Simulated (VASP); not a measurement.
Here is a VASP 6.6.1 calculation.

The input INCAR:

```
SYSTEM = Al72AgO108
  PREC = Accurate
  ENCUT = 520
  EDIFF = 1E-6
  ISMEAR = -1
  SIGMA = 0.01
  LREAL = Auto
  LASPH = .True.
  NELM = 80
  ALGO = Normal
  ISIF = 2
  LWAVE = .False.
  LCHARG = .False.
  GGA = PE
  NBANDS = 534
  NELECT = 874.0
  LUSENCCL = .False.
```

File KPOINTS:

```
Automatic mesh
0
Gamma
  1 1 1
  0 0 0
```

POSCAR

```
Al72AgO108
1.0
   -7.2118252900     12.4912478100      0.0000000000
  -14.4236505700      0.0000000000      0.0000000000
   -4.8078835200      2.7758328500      8.7484141900
Al O Ag
72 108 1
Direct
    0.1208590145      0.1147329756      0.4706494126
    0.0513025289      0.0473762099      0.2770146620
    0.2787493608      0.2856660496      0.2267105737
    0.2163177501      0.2156409027      0.0290173733
    0.1202023699      0.1157690837      0.9717214818
    0.0529551949      0.0450301703      0.7779739107
[... 173 lines left out ...]
    0.9162393996      0.8133152198      0.8759502961
    0.6142517134      0.3560434862     -0.0842018889
```

Potentials or basis: VASP PAW PBE potentials, release 64 (Al, O, Ag).

Run with:

```sh
$ cat potpaw_PBE.64/Al/POTCAR potpaw_PBE.64/O/POTCAR potpaw_PBE.64/Ag/POTCAR > POTCAR
$ mpirun -np 1 vasp_gam > vasp.out
```

Problem. What does it give for the largest force?

Solution. 1.906 eV/Å.

Caveat: the k points lie up to 0.72 Å⁻¹ apart; the cell carries a net charge on a neutralising background, which shifts energy and pressure.

The PBE single point behind this (181 atoms in its input) took 4.5 min (wall time) on one NVIDIA H100 GPU, with one MPI rank of AMD EPYC 7R13 (Zen 3). The host and GPU were shared, so the time is rough.
